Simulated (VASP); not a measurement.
# CaInH3 (P6_3/mmc) in VASP: single point with PBE

Aim: the single point of CaInH3 with PBE.

Program: VASP 6.6.1. These are calculated values, not measurements. Logs are shortened: lines on timing, memory, paths and dates and some standing lists are left out, and cuts for length are marked.

### Step 1. The cell of the first run

The structure is hexagonal, space group P6_3/mmc (No. 194). Conventional cell: a = 4.809 Å, b = 4.809 Å, c = 7.010 Å, α = 90.00°, β = 90.00°, γ = 120.00°. Ca (site symmetry -6m2) has 6 H at 2.41 Å and 6 In at 3.28 Å within 3.3 Å. Within 2.9 Å of In (site symmetry -3m) lie 6 H at 2.21 Å. H (site symmetry mm2) has 2 In at 2.21 Å and 4 H at 2.33 to 2.48 Å and 2 Ca at 2.41 Å within 2.9 Å.

### Step 2. Single point, PBE

The input, POSCAR:

```
CaInH3
1.0
    4.8093408089      0.0000000000      0.0000000000
   -2.4046704045      4.1650113160      0.0000000000
    0.0000000000      0.0000000000      7.0104520034
Ca In H
2 2 6
Direct
    0.3333333333      0.6666666667      0.7500000000
    0.6666666667      0.3333333333      0.2500000000
    0.0000000000      0.0000000000      0.0000000000
    0.0000000000      0.0000000000      0.5000000000
    0.8385730296      0.6771460593      0.7500000000
    0.3228539407      0.1614269704      0.7500000000
    0.8385730296      0.1614269704      0.7500000000
    0.1614269704      0.3228539407      0.2500000000
    0.6771460593      0.8385730296      0.2500000000
    0.1614269704      0.8385730296      0.2500000000
```

The input, INCAR.step1:

```
SYSTEM = CaInH3
ALGO     = Normal         ! electronic algorithm
EDIFF    = 1E-6           ! SCF threshold, eV
ENCUT    = 400            ! plane-wave cutoff, eV
GGA      = PE             ! functional
GGA_COMPAT= .FALSE.      
ISIF     = 2              ! what is computed and relaxed
ISMEAR   = 0              ! smearing method
LASPH    = .TRUE.         ! aspherical terms in the spheres
LCHARG   = .TRUE.         ! write CHGCAR
LORBIT   = 11             ! projections on sites
LREAL    = .FALSE.        ! projectors in reciprocal space
LWAVE    = .FALSE.        ! write WAVECAR
NBANDS   = 37             ! bands
NEDOS    = 2001           ! points of the DOS
NELM     = 120            ! most SCF steps
PREC     = Accurate       ! precision mode
SIGMA    = 0.1            ! smearing width, eV
```

The input, KPOINTS.step1:

```
k-points
0
G
  12 12 6
  0 0 0
```

The input, INCAR.step2:

```
SYSTEM = CaInH3
ALGO     = Normal         ! electronic algorithm
EDIFF    = 1E-6           ! SCF threshold, eV
ENCUT    = 400            ! plane-wave cutoff, eV
GGA      = PE             ! functional
GGA_COMPAT= .FALSE.      
ICHARG   = 11             ! starting density
ISIF     = 2              ! what is computed and relaxed
ISMEAR   = -5             ! smearing method
LASPH    = .TRUE.         ! aspherical terms in the spheres
LCHARG   = .FALSE.        ! write CHGCAR
LORBIT   = 11             ! projections on sites
LREAL    = .FALSE.        ! projectors in reciprocal space
LWAVE    = .FALSE.        ! write WAVECAR
NEDOS    = 1001           ! points of the DOS
NELM     = 120            ! most SCF steps
PREC     = Accurate       ! precision mode
SIGMA    = 0.1            ! smearing width, eV
```

The input, KPOINTS.step2:

```
k-points
0
G
  18 18 9
  0 0 0
```

Potentials or basis: VASP PAW PBE potentials, release 64 (Ca_sv, In_d, H).

Command:

```
> cat potpaw_PBE.64/Ca_sv/POTCAR potpaw_PBE.64/In_d/POTCAR potpaw_PBE.64/H/POTCAR > POTCAR
> cp INCAR.step1 INCAR
> cp KPOINTS.step1 KPOINTS
> mpirun -np 1 vasp_std > vasp.out
> cp INCAR.step2 INCAR
> cp KPOINTS.step2 KPOINTS
> mpirun -np 1 vasp_std > vasp.out
```

OUTCAR:

```text
SYSTEM = CaInH3
   EDIFF = 1E-6
   ENCUT = 400
   GGA = PE
   ICHARG = 11
   ISIF = 2
   ISMEAR = -5
   LASPH = .TRUE.
   LORBIT = 11
   LREAL = .FALSE.
   NELM = 120
   PREC = Accurate

 ion  position               nearest neighbor table
   1  0.333  0.667  0.750-   3 3.28   4 3.28   3 3.28   4 3.28   3 3.28   4 3.28
   2  0.667  0.333  0.250-   3 3.28   4 3.28   3 3.28   4 3.28   3 3.28   4 3.28
   3  0.000  0.000  0.000-   6 2.21   9 2.21   8 2.21   5 2.21   7 2.21  10 2.21   1 3.28   2 3.28
                             2 3.28   1 3.28   2 3.28   1 3.28   4 3.51   4 3.51
   4  0.000  0.000  0.500-   6 2.21   9 2.21   8 2.21   5 2.21   7 2.21  10 2.21   1 3.28   2 3.28
                             2 3.28   1 3.28   2 3.28   1 3.28   3 3.51   3 3.51
   5  0.839  0.677  0.750-   3 2.21   4 2.21
   6  0.323  0.161  0.750-   3 2.21   4 2.21
   7  0.839  0.161  0.750-   3 2.21   4 2.21
   8  0.161  0.323  0.250-   3 2.21   4 2.21
   9  0.677  0.839  0.250-   3 2.21   4 2.21
  10  0.161  0.839  0.250-   3 2.21   4 2.21

  LATTYP: Found a hexagonal cell.
 ALAT       =     4.8093408089
 C/A-ratio  =     1.4576741974

  Lattice vectors:

 A1 = (   4.8093408089,   0.0000000000,   0.0000000000)
 A2 = (  -2.4046704045,   4.1650113160,   0.0000000000)
 A3 = (   0.0000000000,   0.0000000000,   7.0104520034)

Analysis of symmetry for initial positions (statically):
=====================================================================
 Subroutine PRICEL returns:
 Original cell was already a primitive cell.

 Routine SETGRP: Setting up the symmetry group for a
 hexagonal supercell.

 Subroutine GETGRP returns: Found 24 space group operations
 (whereof 12 operations were pure point group operations)
 out of a pool of 24 trial point group operations.

The static configuration has the point symmetry D_3d.
 The point group associated with its full space group is D_6h.

Analysis of symmetry for dynamics (positions and initial velocities):
=====================================================================
 Subroutine PRICEL returns:
 Original cell was already a primitive cell.

 Routine SETGRP: Setting up the symmetry group for a
 hexagonal supercell.

 Subroutine GETGRP returns: Found 24 space group operations
 (whereof 12 operations were pure point group operations)
 out of a pool of 24 trial point group operations.

The dynamic configuration has the point symmetry D_3d.
 The point group associated with its full space group is D_6h.

 Subroutine INISYM returns: Found 24 space group operations
 (whereof 12 operations are pure point group operations),
 and found     1 'primitive' translations

----------------------------------------------------------------------------------------

                                     Primitive cell

  volume of cell :     140.4261

  direct lattice vectors                    reciprocal lattice vectors
     4.809340809  0.000000000  0.000000000     0.207928704  0.120047693  0.000000000
    -2.404670405  4.165011316  0.000000000     0.000000000  0.240095386  0.000000000
     0.000000000  0.000000000  7.010452003     0.000000000  0.000000000  0.142644155

  length of vectors
     4.809340809  4.809340809  7.010452003     0.240095386  0.240095386  0.142644155

  position of ions in fractional coordinates (direct lattice)
     0.333333333  0.666666667  0.750000000
     0.666666667  0.333333333  0.250000000
     0.000000000  0.000000000  0.000000000
     0.000000000  0.000000000  0.500000000
     0.838573030  0.677146059  0.750000000
     0.322853941  0.161426970  0.750000000
     0.838573030  0.161426970  0.750000000
     0.161426970  0.322853941  0.250000000
     0.677146059  0.838573030  0.250000000
     0.161426970  0.838573030  0.250000000

  ion indices of the primitive-cell ions
   primitive index   ion index
                 1           1
                 2           2
                 3           3
                 4           4
                 5           5
                 6           6
                 7           7
                 8           8
                 9           9
                10          10

----------------------------------------------------------------------------------------

 KPOINTS: k-points

Automatic generation of k-mesh.
 Grid dimensions read from file:
 generate k-points for:   18   18    9

 Generating k-lattice:

  Cartesian coordinates                     Fractional coordinates (reciprocal lattice)
     0.011551595  0.006669316  0.000000000     0.055555556  0.000000000  0.000000000
     0.000000000  0.013338633  0.000000000     0.000000000  0.055555556  0.000000000
     0.000000000  0.000000000  0.015849351     0.000000000  0.000000000  0.111111111

  Length of vectors
     0.013338633  0.013338633  0.015849351

  Shift w.r.t. Gamma in fractional coordinates (k-lattice)
     0.000000000  0.000000000  0.000000000

 TETIRR: Found   2805 inequivalent tetrahedra from    17496

 Subroutine IBZKPT returns following result:
 ===========================================

 Found    185 irreducible k-points:

 Following reciprocal coordinates:
            Coordinates               Weight
  0.000000  0.000000  0.000000      1.000000
  0.055556  0.000000  0.000000      6.000000
  0.111111  0.000000  0.000000      6.000000
  0.166667  0.000000  0.000000      6.000000
  0.222222  0.000000  0.000000      6.000000
  0.277778  0.000000  0.000000      6.000000
[... 16 lines left out ...]
  0.333333  0.111111  0.000000     12.000000
  0.388889  0.111111  0.000000     12.000000
 [... further k-points ...]
   k-points           NKPTS =    185   k-points in BZ     NKDIM =    185   number of bands    NBANDS=     32
   number of dos      NEDOS =   1001   number of ions     NIONS =     10
   total plane-waves  NPLWV =  49152
   dimension x,y,z NGX =    32 NGY =   32 NGZ =   48
   dimension x,y,z NGXF=    64 NGYF=   64 NGZF=   96
   ions per type =               2   2   6
   NGX,Y,Z   is equivalent  to a cutoff of  11.06, 11.06, 11.38 a.u.
   NGXF,Y,Z  is equivalent  to a cutoff of  22.12, 22.12, 22.77 a.u.
 SYSTEM =  CaInH3
   PREC   = accura    normal or accurate (medium, high low for compatibility)
   ISTART =      0    job   : 0-new  1-cont  2-samecut
   ICHARG =     11    charge: 1-file 2-atom 10-const
   ISPIN  =      1    spin polarized calculation?
   LNONCOLLINEAR =      F non collinear calculations
   LSORBIT =      F    spin-orbit coupling
   LASPH  =      T    aspherical Exc in radial PAW
   ENCUT  =  400.0 eV  29.40 Ry    5.42 a.u.   7.84  7.84 11.43*2*pi/ulx,y,z
   NELM   =    120;   NELMIN=  2; NELMDL=  0     # of ELM steps
   EDIFF  = 0.1E-05   stopping-criterion for ELM
   LREAL  =      F    real-space projection
   EDIFFG = 0.1E-04   stopping-criterion for IOM
   NSW    =      0    number of steps for IOM
   IBRION =     -1    ionic relax: 0-MD 1-quasi-New 2-CG
   NFREE  =      0    steps in history (QN), initial steepest desc. (CG)
   ISIF   =      2    stress and relaxation
   ISYM   =      2    0-nonsym 1-usesym 2-fastsym
   POTIM  = 0.5000    time-step for ionic-motion
   TEBEG  =    0.0;   TEEND  =   0.0 temperature during run
   PSTRESS=    0.0 pullay stress
   NELECT =      52.0000    total number of electrons
   NUPDOWN=      -1.0000    fix difference up-down
   EMIN   =  10.00;   EMAX   =-10.00  energy-range for DOS
   EFERMI =   0.00;   METHOD = LEGACY
   ISMEAR =    -5;   SIGMA  =   0.10  broadening in eV -4-tet -1-fermi 0-gaus
   EFERMI_NEDOS =   21; number of points for ismear=-14 and -15
   IALGO  =     38    algorithm
   IMIX   =      4    mixing-type and parameters
     AMIX     =   0.40;   BMIX     =  1.00
     AMIX_MAG =   1.60;   BMIX_MAG =  1.00
  volume/ion in A,a.u.               =      14.04        94.76
  Fermi-wavevector in a.u.,A,eV,Ry     =   1.175601  2.221564 18.803771  1.382038
  Thomas-Fermi vector in A             =   2.311979
   LORBIT       =     11    0 simple, 1 ext, 2 COOP (PROOUT), +10 PAW based schemes
   GGA     = PE    functional components
   LHFCALC =     F    Hartree Fock is set to
   AEXX    =    0.0000 exact exchange contribution
   IVDW    =     0    specifies the selected vdW correction
   LEPSILON=     F    determine dielectric tensor
   LRPA    =     F    only Hartree local field effects (RPA)
 non-spin polarized calculation
 Fermi weights with tetrahedron method with Bloechl corrections
  energy-cutoff  :      400.00
  volume of cell :      140.43
 maximum number of plane-waves:      2586
 NGX is ok and might be reduce to    32

 number of electron      51.9999996 magnetization

 Free energy of the ion-electron system (eV)
  ---------------------------------------------------
  ext. energy  EPLUGINS =         0.00000000
  ---------------------------------------------------
  free energy    TOTEN  =       -28.63819742 eV

  energy without entropy =      -28.63819742  energy(sigma->0) =      -28.63819742

 E-fermi :   4.3292     XC(G=0):  -9.2349

 val. band max:        4.3722328377   @ k =   0.3333   0.3333   0.3333
 cond. band min:       4.3226286967   @ k =   0.3333   0.1111   0.0000
 fundamental gap:     -0.0496041410
 Fermi energy:         4.3291680254

 k-point     1 :       0.0000    0.0000    0.0000
  band No.  band energies     occupation
      1     -37.1436      2.00000
      2     -37.1413      2.00000
      3     -18.2634      2.00000
      4     -18.2260      2.00000
      5     -18.1548      2.00000
      6     -18.1548      2.00000
[... 829 lines left out ...]
     31       7.2365      0.00000
     32       7.3004      0.00000

 [... further k-points ...]

------------------------ aborting loop because EDIFF is reached ----------------------------------------

  FORCE on cell =-STRESS in cart. coord.  units (eV):
  Direction    XX          YY          ZZ          XY          YZ          ZX
  --------------------------------------------------------------------------------------
  -------------------------------------------------------------------------------------
  Total       -0.1085008     -0.1085008     -0.0807356      0.0000000      0.0000000     -0.0000000
  in kB       -1.2379294     -1.2379294     -0.9211443      0.0000000      0.0000000     -0.0000000
  external PRESSURE =      -1.1323344 kB  Pullay stress =       0.0000000 kB

 VOLUME and BASIS-vectors are now :
 -----------------------------------------------------------------------------
  energy-cutoff  :      400.00
  volume of cell :      140.43
      direct lattice vectors                 reciprocal lattice vectors
     4.809340809  0.000000000  0.000000000     0.207928704  0.120047693  0.000000000
    -2.404670405  4.165011316  0.000000000     0.000000000  0.240095386  0.000000000
     0.000000000  0.000000000  7.010452003     0.000000000  0.000000000  0.142644155

 POSITION                                       TOTAL-FORCE (eV/Angst)
 -----------------------------------------------------------------------------------
     -0.00000      2.77667      5.25784         0.000000     -0.000000      0.000000
      2.40467      1.38834      1.75261        -0.000000      0.000000      0.000000
      0.00000      0.00000      0.00000        -0.000000     -0.000000      0.000000
      0.00000      0.00000      3.50523        -0.000000     -0.000000      0.000000
      2.40467      2.82032      5.25784         0.000000     -0.000619     -0.000000
      1.16454      0.67235      5.25784         0.000536      0.000310      0.000000
      3.64480      0.67235      5.25784        -0.000536      0.000310      0.000000
      0.00000      1.34469      1.75261        -0.000000      0.000619      0.000000
      1.24013      3.49267      1.75261        -0.000536     -0.000310     -0.000000
     -1.24013      3.49267      1.75261         0.000536     -0.000310     -0.000000
 -----------------------------------------------------------------------------------
    total drift:                               -0.000000      0.000000      0.000000

  FREE ENERGIE OF THE ION-ELECTRON SYSTEM (eV)
  ---------------------------------------------------
  free  energy   TOTEN  =       -28.6381974179 eV

  energy  without entropy=      -28.6381974179  energy(sigma->0) =      -28.63819742

 total charge

# of ion       s       p       d       tot
------------------------------------------
    1        2.022   5.844   0.284   8.150
    2        2.022   5.844   0.284   8.150
    3        0.917   0.626   9.882  11.425
    4        0.917   0.626   9.882  11.425
    5        0.493   0.007   0.000   0.499
    6        0.493   0.007   0.000   0.499
    7        0.493   0.007   0.000   0.499
    8        0.493   0.007   0.000   0.499
    9        0.493   0.007   0.000   0.499
   10        0.493   0.007   0.000   0.499
--------------------------------------------------
tot          8.833  12.981  20.333  42.148
```

It took 13 min on 1 thread of Intel Xeon 6975P-C (Granite Rapids), shared host; peak memory 0.58 GiB.

What came out:

```yaml
Valence_electrons_inside_the_program's_atomic_spheres: Ca 8.15; In 11.43; H 0.50
```

Caveat: spin-orbit coupling is left out, which moves the levels of the heavy elements.
